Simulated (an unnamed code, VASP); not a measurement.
# One calculation of CuO, two programs

```
Cu O
1.0
     2.34465   -1.71340    0.00000
     2.34465    1.71340    0.00000
    -0.86055    0.00000    5.05944
Cu O
2 2
Direct
  0.00320 0.49680 0.00000
  0.49680 0.00320 0.50000
  0.57140 0.40560 0.25370
  0.40560 0.57140 0.75370
```

Alike in both runs: functional PBE; k mesh 10 × 10 × 5; occupations fermi-dirac, width 0.05 eV; no spin polarisation; Hubbard terms Cu d U = 3.0 eV.

|  | VASP | unnamed code |
| --- | --- | --- |
| version | VASP 6.6.1 | unnamed code |
| potentials or method | VASP PAW PBE potentials, release 64 (Cu, O) | unnamed-code PAW |
| plane-wave cutoff (eV) | 520 | 420 |
| valence electrons in the cell | 34 | 50 |
| task | single point | band structure |

```tsv
	VASP	unnamed code	unnamed code less VASP
gap on the k mesh at the Fermi level (eV)	none	none	-
pressure (GPa)	4.2	7.0	+2.86
traceless stress, the component that is largest in VASP (GPa)	-1.42	-2.00	-0.582
rms of the force components (eV/Å)	0.418	0.450	+0.0320
```

The programs project onto different local orbitals, so the same U acts differently, and such runs can settle in different states. Atom by atom the forces differ by 0.033 eV/Å (rms over components). A gap of «none» marks a metal or a gap that the smearing closes. VASP's potentials hold 34 valence electrons a cell and the unnamed code's 50, so a difference there can come from the potentials and not from the codes.

How long it took:

|  | VASP | unnamed code |
| --- | --- | --- |
| wall time | not given | 20 s |
| run on | 1 core | 2 threads |
| processor | Intel Xeon 6975P-C (Granite Rapids) | Arm Neoverse V1 |
| launch command | `mpirun -np 1 vasp_std > vasp.out` | `dft run input.yaml --threads 2 --pin off --max-ram 5632MiB --backend cpu --events-out ev --progress --plain --runs-dir out` |

Each run was timed once on a host shared with other jobs, which can slow it. A time includes anything else that the run computed. The unnamed code was a development build.
